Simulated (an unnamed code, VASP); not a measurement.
## VGe3: VASP beside the unnamed code

```
V Ge
1.0
     3.93059    0.00000    0.00000
    -1.96529    3.40399    0.00000
     0.00000    0.00000    4.14833
V Ge
1 3
Direct
  0.00000 0.00000 0.00000
  0.00000 0.00000 0.50000
  0.33333 0.66667 0.00000
  0.66667 0.33333 0.00000
```

Alike in both runs: task relaxation of cell and atoms; functional PBE; k mesh 6 × 6 × 4; occupations gaussian, width 0.1 eV; no spin polarisation.

```csv
,VASP,unnamed code
version,VASP 6.6.1,unnamed code
potentials or method,"VASP PAW PBE potentials, release 64 (V_sv, Ge_d), cutoff 500 eV","scalar-relativistic, plane waves, PAW"
valence electrons in the cell,55,55
```

VASP gave:

| Property | Result |
| --- | --- |
| gap on the k mesh at the Fermi level, each at its own relaxed structure (eV) | none |
| relaxed volume (Å³/atom) | 21.55 |
| relaxed cell length with the largest relative difference (Å) | 4.563 |

Question: Which values does the unnamed code return?

Answer: gap on the k mesh at the Fermi level, each at its own relaxed structure (eV): none; relaxed volume (Å³/atom): 21.64; relaxed cell length with the largest relative difference (Å): 4.572.

A gap of «none» marks a metal or a gap that the smearing closes.

The k mesh is coarse, so the values compare programs but aren't converged. Noted on VASP's run: the volume moved by over 15 %.

Run times:

- unnamed code: 41 s of wall time on 1 thread of an Intel Xeon Platinum 8259CL (Skylake/Cascade Lake), started by `dft run input.yaml --threads 1 --pin off --max-ram 2560MiB --backend cpu --events-out ev --progress --plain --runs-dir out`.

Each run was timed once on a host shared with other jobs, which can slow it. The unnamed code's time covers its whole relaxation, of 10 steps. The unnamed code was a development build. These times show the scale of the cost.
